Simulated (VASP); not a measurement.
# Al2Ru (Pmmm) in VASP: single point with PBE

Aim: the single point of Al2Ru with PBE.

Everything below comes from runs of VASP 6.6.1. Logs are shortened: lines on timing, memory, paths and dates and some standing lists are left out, and cuts for length are marked.

## 1. The cell of the first run

Symmetry: Pmmm, No. 47, orthorhombic system. The conventional cell has a = 2.250 Å, b = 3.730 Å, c = 6.540 Å, α = 90.00°, β = 90.00°, γ = 90.00°. Al (site symmetry mmm) has 4 Al at 1.86 to 2.25 Å within 2.5 Å. Within 2.5 Å of Al (site symmetry mmm) lie 4 Al at 1.86 to 2.25 Å. Ru (site symmetry mmm) has 2 Ru at 2.25 Å within 3.0 Å.

The cell was built from a structure type or drawn by symmetry, and may not be a known phase.

## 2. Single point, PBE

INCAR

```
SYSTEM = Al2Ru
PREC = Accurate
ENCUT = 520
EDIFF = 1E-7
ISMEAR = 0
SIGMA = 0.1
LREAL = .FALSE.
LASPH = .TRUE.
NELM = 80
ALGO = Fast
ISIF = 2
LWAVE = .FALSE.
LCHARG = .FALSE.
GGA = PE
NBANDS = 17
```

KPOINTS

```
Automatic mesh
0
G
  8 6 4
  0 0 0
```

POSCAR

```
Al2Ru
1.0
    2.2503815900      0.0000000000      0.0000000000
    0.0000000000      3.7298987100      0.0000000000
    0.0000000000      0.0000000000      6.5399671600
Al Ru
2 1
Direct
    0.0000000000      0.5000000000      0.5000000000
    0.0000000000      0.0000000000      0.5000000000
    0.0000000000      0.0000000000      0.0000000000
```

Potentials or basis: VASP PAW PBE potentials, release 64 (Al, Ru_pv).

Started as:

```
$ cat potpaw_PBE.64/Al/POTCAR potpaw_PBE.64/Ru_pv/POTCAR > POTCAR
$ mpirun -np 1 vasp_std > vasp.out
```

OUTCAR:

```text
SYSTEM = Al2Ru
   PREC = Accurate
   ENCUT = 520
   EDIFF = 1E-7
   ISMEAR = 0
   LREAL = .FALSE.
   LASPH = .TRUE.
   NELM = 80
   ISIF = 2
   GGA = PE

 ion  position               nearest neighbor table
   1  0.000  0.500  0.500-   2 1.86   2 1.86   2 2.92   2 2.92   2 2.92   2 2.92
   2  0.000  0.000  0.500-   1 1.86   1 1.86   1 2.92   1 2.92   1 2.92   1 2.92   3 3.27   3 3.27

   3  0.000  0.000  0.000-   2 3.27   2 3.27

  LATTYP: Found a simple orthorhombic cell.
 ALAT       =     2.2503815900
 B/A-ratio  =     1.6574516636
 C/A-ratio  =     2.9061591994

  Lattice vectors:

 A1 = (   2.2503815900,   0.0000000000,   0.0000000000)
 A2 = (   0.0000000000,   3.7298987100,   0.0000000000)
 A3 = (   0.0000000000,   0.0000000000,   6.5399671600)

Analysis of symmetry for initial positions (statically):
=====================================================================
 Subroutine PRICEL returns:
 Original cell was already a primitive cell.

 Routine SETGRP: Setting up the symmetry group for a
 simple orthorhombic supercell.

 Subroutine GETGRP returns: Found  8 space group operations
 (whereof  8 operations were pure point group operations)
 out of a pool of  8 trial point group operations.

The static configuration has the point symmetry D_2h.

Analysis of symmetry for dynamics (positions and initial velocities):
=====================================================================
 Subroutine PRICEL returns:
 Original cell was already a primitive cell.

 Routine SETGRP: Setting up the symmetry group for a
 simple orthorhombic supercell.

 Subroutine GETGRP returns: Found  8 space group operations
 (whereof  8 operations were pure point group operations)
 out of a pool of  8 trial point group operations.

The dynamic configuration has the point symmetry D_2h.

 Subroutine INISYM returns: Found  8 space group operations
 (whereof  8 operations are pure point group operations),
 and found     1 'primitive' translations

----------------------------------------------------------------------------------------

                                     Primitive cell

  volume of cell :      54.8945

  direct lattice vectors                    reciprocal lattice vectors
     2.250381590  0.000000000  0.000000000     0.444369081  0.000000000  0.000000000
     0.000000000  3.729898710  0.000000000     0.000000000  0.268103795  0.000000000
     0.000000000  0.000000000  6.539967160     0.000000000  0.000000000  0.152905967

  length of vectors
     2.250381590  3.729898710  6.539967160     0.444369081  0.268103795  0.152905967

  position of ions in fractional coordinates (direct lattice)
     0.000000000  0.500000000  0.500000000
     0.000000000  0.000000000  0.500000000
     0.000000000  0.000000000  0.000000000

  ion indices of the primitive-cell ions
   primitive index   ion index
                 1           1
                 2           2
                 3           3

----------------------------------------------------------------------------------------

 KPOINTS: Automatic mesh

Automatic generation of k-mesh.
 Grid dimensions read from file:
 generate k-points for:    8    6    4

 Generating k-lattice:

  Cartesian coordinates                     Fractional coordinates (reciprocal lattice)
     0.055546135  0.000000000  0.000000000     0.125000000  0.000000000  0.000000000
     0.000000000  0.044683966  0.000000000     0.000000000  0.166666667  0.000000000
     0.000000000  0.000000000  0.038226492     0.000000000  0.000000000  0.250000000

  Length of vectors
     0.055546135  0.044683966  0.038226492

  Shift w.r.t. Gamma in fractional coordinates (k-lattice)
     0.000000000  0.000000000  0.000000000

 Subroutine IBZKPT returns following result:
 ===========================================

 Found     60 irreducible k-points:

 Following reciprocal coordinates:
            Coordinates               Weight
  0.000000  0.000000  0.000000      1.000000
  0.125000  0.000000  0.000000      2.000000
  0.250000  0.000000  0.000000      2.000000
  0.375000  0.000000  0.000000      2.000000
  0.500000  0.000000  0.000000      1.000000
  0.000000  0.166667  0.000000      2.000000
[... 16 lines left out ...]
  0.250000  0.000000  0.250000      4.000000
  0.375000  0.000000  0.250000      4.000000
 [... further k-points ...]
   k-points           NKPTS =     60   k-points in BZ     NKDIM =     60   number of bands    NBANDS=     17
   number of dos      NEDOS =    301   number of ions     NIONS =      3
   total plane-waves  NPLWV =  25200
   dimension x,y,z NGX =    18 NGY =   28 NGZ =   50
   dimension x,y,z NGXF=    36 NGYF=   56 NGZF=  100
   ions per type =               2   1
   NGX,Y,Z   is equivalent  to a cutoff of  13.30, 12.48, 12.71 a.u.
   NGXF,Y,Z  is equivalent  to a cutoff of  26.59, 24.96, 25.42 a.u.
 SYSTEM =  Al2Ru
   PREC   = accura    normal or accurate (medium, high low for compatibility)
   ISTART =      0    job   : 0-new  1-cont  2-samecut
   ICHARG =      2    charge: 1-file 2-atom 10-const
   ISPIN  =      1    spin polarized calculation?
   LNONCOLLINEAR =      F non collinear calculations
   LSORBIT =      F    spin-orbit coupling
   LASPH  =      T    aspherical Exc in radial PAW
   ENCUT  =  520.0 eV  38.22 Ry    6.18 a.u.   4.18  6.94 12.16*2*pi/ulx,y,z
   NELM   =     80;   NELMIN=  2; NELMDL= -5     # of ELM steps
   EDIFF  = 0.1E-06   stopping-criterion for ELM
   LREAL  =      F    real-space projection
   EDIFFG = 0.1E-05   stopping-criterion for IOM
   NSW    =      0    number of steps for IOM
   IBRION =     -1    ionic relax: 0-MD 1-quasi-New 2-CG
   NFREE  =      0    steps in history (QN), initial steepest desc. (CG)
   ISIF   =      2    stress and relaxation
   ISYM   =      2    0-nonsym 1-usesym 2-fastsym
   POTIM  = 0.5000    time-step for ionic-motion
   TEBEG  =    0.0;   TEEND  =   0.0 temperature during run
   PSTRESS=    0.0 pullay stress
   NELECT =      20.0000    total number of electrons
   NUPDOWN=      -1.0000    fix difference up-down
   EMIN   =  10.00;   EMAX   =-10.00  energy-range for DOS
   EFERMI =   0.00;   METHOD = LEGACY
   ISMEAR =     0;   SIGMA  =   0.10  broadening in eV -4-tet -1-fermi 0-gaus
   EFERMI_NEDOS =   21; number of points for ismear=-14 and -15
   IALGO  =     68    algorithm
   IMIX   =      4    mixing-type and parameters
     AMIX     =   0.40;   BMIX     =  1.00
     AMIX_MAG =   1.60;   BMIX_MAG =  1.00
  volume/ion in A,a.u.               =      18.30       123.48
  Fermi-wavevector in a.u.,A,eV,Ry     =   1.169253  2.209568 18.601247  1.367153
  Thomas-Fermi vector in A             =   2.305729
   LORBIT       =      0    0 simple, 1 ext, 2 COOP (PROOUT), +10 PAW based schemes
   GGA     = PE    functional components
   LHFCALC =     F    Hartree Fock is set to
   AEXX    =    0.0000 exact exchange contribution
   IVDW    =     0    specifies the selected vdW correction
   LEPSILON=     F    determine dielectric tensor
   LRPA    =     F    only Hartree local field effects (RPA)
 non-spin polarized calculation
 RMM-DIIS sequential band-by-band and
 Gauss-broadening in eV      SIGMA  =   0.10
  energy-cutoff  :      520.00
  volume of cell :       54.89
 maximum number of plane-waves:      1494
 NGX is ok and might be reduce to    18
   NGX =  9   NGY = 13   NGZ = 25

 number of electron      19.9999996 magnetization

 Free energy of the ion-electron system (eV)
  ---------------------------------------------------
  ext. energy  EPLUGINS =         0.00000000
  ---------------------------------------------------
  free energy    TOTEN  =        -5.85524058 eV

  energy without entropy =       -5.84505466  energy(sigma->0) =       -5.85014762

 E-fermi :   6.8166     XC(G=0): -10.2299

 val. band max:        6.7911790040   @ k =   0.5000   0.0000   0.5000
 cond. band min:       6.8242127798   @ k =   0.5000   0.3333   0.2500
 fundamental gap:      0.0330337758
 Fermi energy:         6.8166082160

 k-point     1 :       0.0000    0.0000    0.0000
  band No.  band energies     occupation
      1     -35.5433      2.00000
      2     -35.5016      2.00000
      3     -35.0054      2.00000
      4      -4.9565      2.00000
      5       1.0755      2.00000
      6       2.2636      2.00000
[... 9 lines left out ...]
     16      13.0615      0.00000
     17      14.5967      0.00000

 k-point     2 :       0.1250    0.0000    0.0000
  band No.  band energies     occupation
      1     -35.4971      2.00000
      2     -35.4550      2.00000
      3     -35.4125      2.00000
      4      -4.5064      2.00000
      5       2.2510      2.00000
      6       2.6239      2.00000
[... 9 lines left out ...]
     16      13.7371      0.00000
     17      14.0910      0.00000

 k-point     3 :       0.2500    0.0000    0.0000
  band No.  band energies     occupation
      1     -36.3426      2.00000
      2     -35.3844      2.00000
      3     -35.3409      2.00000
      4      -3.1786      2.00000
      5       3.4317      2.00000
      6       4.7493      2.00000
[... 9 lines left out ...]
     16      14.4884      0.00000
     17      16.7781      0.00000

 k-point     4 :       0.3750    0.0000    0.0000
  band No.  band energies     occupation
      1     -37.2100      2.00000
      2     -35.2696      2.00000
      3     -35.2249      2.00000
      4      -1.0527      2.00000
      5       3.0386      2.00000
      6       3.5604      2.00000
[... 9 lines left out ...]
     16      13.1886      0.00000
     17      15.2323      0.00000
[... 343 lines left out ...]
      1     -35.4971      2.00000
      2     -35.4550      2.00000
      3     -35.4125      2.00000
      4      -4.4877      2.00000
      5       2.1078      2.00000
      6       2.2854      2.00000
[... 9 lines left out ...]
     16      13.5249      0.00000
     17      14.8131      0.00000

 k-point    23 :       0.2500    0.0000    0.2500
  band No.  band energies     occupation
      1     -36.3426      2.00000
      2     -35.3844      2.00000
      3     -35.3410      2.00000
      4      -3.1635      2.00000
      5       3.2428      2.00000
      6       4.7287      2.00000
[... 9 lines left out ...]
     16      13.1664      0.00000
     17      14.6616      0.00000

 k-point    24 :       0.3750    0.0000    0.2500
  band No.  band energies     occupation
      1     -37.2100      2.00000
      2     -35.2696      2.00000
      3     -35.2249      2.00000
      4      -1.0482      2.00000
      5       3.1427      2.00000
      6       3.5621      2.00000
[... 9 lines left out ...]
     16      13.2288      0.00000
     17      15.0403      0.00000

 [... further k-points ...]

------------------------ aborting loop because EDIFF is reached ----------------------------------------

  FORCE on cell =-STRESS in cart. coord.  units (eV):
  Direction    XX          YY          ZZ          XY          YZ          ZX
  --------------------------------------------------------------------------------------
  -------------------------------------------------------------------------------------
  Total       15.0093748     41.0772577     -6.8494081      0.0000000      0.0000000      0.0000000
  in kB      438.0709075   1198.9008095   -199.9101535      0.0000000      0.0000000      0.0000000
  external PRESSURE =     479.0205212 kB  Pullay stress =       0.0000000 kB

 VOLUME and BASIS-vectors are now :
 -----------------------------------------------------------------------------
  energy-cutoff  :      520.00
  volume of cell :       54.89
      direct lattice vectors                 reciprocal lattice vectors
     2.250381590  0.000000000  0.000000000     0.444369081  0.000000000  0.000000000
     0.000000000  3.729898710  0.000000000     0.000000000  0.268103795  0.000000000
     0.000000000  0.000000000  6.539967160     0.000000000  0.000000000  0.152905967

 POSITION                                       TOTAL-FORCE (eV/Angst)
 -----------------------------------------------------------------------------------
      0.00000      1.86495      3.26998         0.000000      0.000000      0.000000
      0.00000      0.00000      3.26998         0.000000      0.000000      0.000000
      0.00000      0.00000      0.00000         0.000000      0.000000      0.000000
 -----------------------------------------------------------------------------------
    total drift:                                0.000000     -0.000000      0.000000

  FREE ENERGIE OF THE ION-ELECTRON SYSTEM (eV)
  ---------------------------------------------------
  free  energy   TOTEN  =        -5.8552405757 eV

  energy  without entropy=       -5.8450546622  energy(sigma->0) =       -5.85014762
```

Run time: 41 s. Hardware: 1 thread of Intel Xeon Platinum 8375C at 2.90GHz (Ice Lake), shared host; peak memory 0.2 GiB.

What came out:

| Item | Value |
| --- | --- |
| Free energy | -5.8552 eV |
| Pressure | 47.9 GPa |
| Band gap on the k mesh | zero (bands 10 and 11 overlap by 1.84 eV) |

Stress tensor (GPa, compression positive):
```
 43.81   0.00   0.00
  0.00 119.89   0.00
  0.00   0.00 -19.99
```

Levels at points of the mesh, in eV from the Fermi level:
| k point | band 8 | band 9 | band 10 | band 11 | band 12 | band 13 |
| --- | --- | --- | --- | --- | --- | --- |
| (0.00, 0.00, 0.00) | -2.97 | -1.94 | -1.32 | 0.60 | 2.00 | 2.02 |
| (0.50, 0.00, 0.00) | -0.30 | 0.13 | 1.12 | 1.94 | 2.29 | 2.57 |
| (0.00, 0.50, 0.00) | -2.32 | -1.45 | -0.07 | 0.58 | 0.66 | 1.95 |
| (0.50, 0.50, 0.00) | -1.77 | -1.36 | -0.26 | 0.47 | 2.14 | 4.01 |
| (0.00, 0.00, 0.50) | -2.46 | -1.10 | 0.26 | 0.88 | 1.14 | 2.00 |
| (0.50, 0.00, 0.50) | -0.45 | -0.03 | 0.10 | 2.03 | 2.28 | 2.66 |
| (0.00, 0.50, 0.50) | -2.37 | -1.88 | -0.15 | 1.95 | 2.01 | 2.48 |
| (0.50, 0.50, 0.50) | -1.53 | -1.41 | -0.17 | 0.12 | 1.66 | 4.06 |

Caveat: the cell stands under pressure.
